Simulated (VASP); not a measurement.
Write the native input for VASP 6.6.1 that does the following.

| Item | Value |
| --- | --- |
| Task | single point |
| Functional | PBE |
| Dispersion | D3(BJ) |
| Potentials or basis | VASP PAW PBE potentials, release 64 (Al, N) |
| Cutoff | 520 eV |
| k mesh | 9 × 9 × 1 |
| Occupations | gaussian, width 0.02 eV |
| Spin | no spin polarisation |
| Dipole correction | yes |
| Further INCAR settings | ALGO = Normal; EDIFF = 1e-06; NBANDS = 11; NELMDL = -8 |

The structure of AlN lies in POSCAR:

```
AlN
1.0
    2.9770000000      0.0000000000      0.0000000000
   -1.4885000000      2.5781576271      0.0000000000
    0.0000000000      0.0000000000     28.0000000000
Al N
1 1
Direct
    0.3333333333      0.6666666667      0.5000000000
    0.6666666667      0.3333333333      0.5000000000
```

One way to write it, as run:

INCAR

```
SYSTEM = AlN
ALGO     = Normal         ! electronic algorithm
DIPOL    = 0.5 0.5 0.500
EDIFF    = 1E-6           ! SCF threshold, eV
ENCUT    = 520            ! plane-wave cutoff, eV
GGA      = PE             ! functional
GGA_COMPAT= .False.      
IDIPOL   = 3            
ISIF     = 2              ! what is computed and relaxed
ISMEAR   = 0              ! smearing method
IVDW     = 12             ! dispersion correction
LASPH    = .True.         ! aspherical terms in the spheres
LCHARG   = .False.        ! write CHGCAR
LDIPOL   = .True.       
LREAL    = .False.        ! projectors in reciprocal space
LWAVE    = .False.        ! write WAVECAR
NBANDS   = 11             ! bands
NELM     = 120            ! most SCF steps
NELMDL   = -8           
PREC     = Accurate       ! precision mode
SIGMA    = 0.02           ! smearing width, eV
```

KPOINTS

```
k-points
0
Gamma
  9 9 1
  0 0 0
```

Potentials or basis: VASP PAW PBE potentials, release 64 (Al, N).

The run is started by

```sh
$ cat potpaw_PBE.64/Al/POTCAR potpaw_PBE.64/N/POTCAR > POTCAR
$ mpirun -np 1 vasp_std > vasp.out
```

It gave:

```
Band gap on the k mesh     : 3.26 eV (least direct gap 3.78 eV)
Dispersion energy per atom : -0.102 eV
```

Run time: 65 s on 1 thread of Intel Xeon 8481C, with other jobs on the host, peak memory 0.34 GiB.
